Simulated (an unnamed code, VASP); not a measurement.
## Two plane-wave programs on ZnS

Contents of POSCAR:

```
ZnS
1.0
   -0.1299707823      2.6883124089      2.6883124089
    2.6883124089     -0.1299707823      2.6883124089
    2.6883124089      2.6883124089     -0.1299707823
Zn S
1 1
Direct
   -0.0037214964     -0.0037214964     -0.0037214964
    0.2537214964      0.2537214964      0.2537214964
```

INCAR.step1

```
PREC = Accurate ; ENCUT = 520
EDIFF = 1E-5 ; ISMEAR = 0
SIGMA = 0.01 ; LREAL = False
LASPH = True ; NELM = 60
ALGO = Normal ; ISIF = 2
LWAVE = True ; GGA = PE
NBANDS = 16
```

File INCAR.step2:

```
PREC = Accurate ; ENCUT = 520
EDIFF = 1E-6 ; ISMEAR = 0
SIGMA = 0.01 ; LREAL = False
LASPH = True ; NELM = 60
ALGO = Normal ; ISIF = 2
LWAVE = False ; LCHARG = True
GGA = PE ; LHFCALC = True
HFSCREEN = 0.2079 ; PRECFOCK = Normal
LELF = True ; LVHAR = True
ISTART = 1 ; NBANDS = 16
```

The input KPOINTS:

```
Automatic mesh
0
Gamma
  6 6 6
```

Input for the unnamed code:

```yaml
crystal:
  lattice:
    - [-0.1299707823, 2.6883124089, 2.6883124089]
    - [2.6883124089, -0.1299707823, 2.6883124089]
    - [2.6883124089, 2.6883124089, -0.1299707823]
  atoms:
    - { symbol: Zn, position: [-0.0037214964, -0.0037214964, -0.0037214964] }
    - { symbol: S, position: [0.2537214964, 0.2537214964, 0.2537214964] }
kpoints:
  mp_grid: { grid: [6, 6, 6] }
  band_path:
    path:
      - [0.0, 0.0, 0.0]
      - [-0.5, -0.5, 0.0]
      - [-0.375, -0.375, 0.25]
      - [-0.375, 0.0, 0.375]
      - [0.0, 0.0, 0.5]
      - [-0.5, -0.25, 0.25]
    npoints: 1
hamiltonian:
  xc: hse06
scf:
  occupations: { method: fixed }
  n_extra_bands: 4
output:
  forces: true
  stress: true
  eigenvalues: true
  write_density: true
  write_potential: true
  elf: true
  volumetric_format: npy
```

Change from the starting cell: epitaxial_111 strain +4.6%.

Alike in both runs: task single point; functional HSE06; k mesh 6 × 6 × 6; no spin polarisation.

```csv
,VASP,unnamed code
version,VASP 6.6.1,unnamed code
potentials or method,"VASP PAW PBE potentials, release 64 (Zn, S)","plane waves, PAW"
plane-wave cutoff (eV),520,420
occupations,"gaussian, width 0.01 eV",fixed
valence electrons in the cell,18,18
```

|  | VASP | unnamed code | unnamed code less VASP |
| --- | --- | --- | --- |
| gap on the k mesh at the Fermi level (eV) | 2.80 | 2.81 | +0.014 |
| pressure (GPa) | -2.9 | -2.9 | +0.01 |
| traceless stress, the component that is largest in VASP (GPa) | 2.14 | 2.13 | -0.004 |
| rms of the force components (eV/Å) | 0.010 | 0.010 | -0.0003 |

Atom by atom the forces differ by 0.000 eV/Å (rms over components). The unnamed code's warnings: stress exchange threshold loose, stress scf threshold loose.

Run times:

- unnamed code: 53 s of wall time on 4 threads (processor not recorded), started by `dft run input.yaml --threads 4 --pin off --max-ram 3686MiB --backend cpu --events-out ev --progress --plain --runs-dir out`.

Each run was timed once on a shared host, so it is rough. A run may also have computed things that aren't shown. The unnamed code was a development build. These times show the scale of the cost.
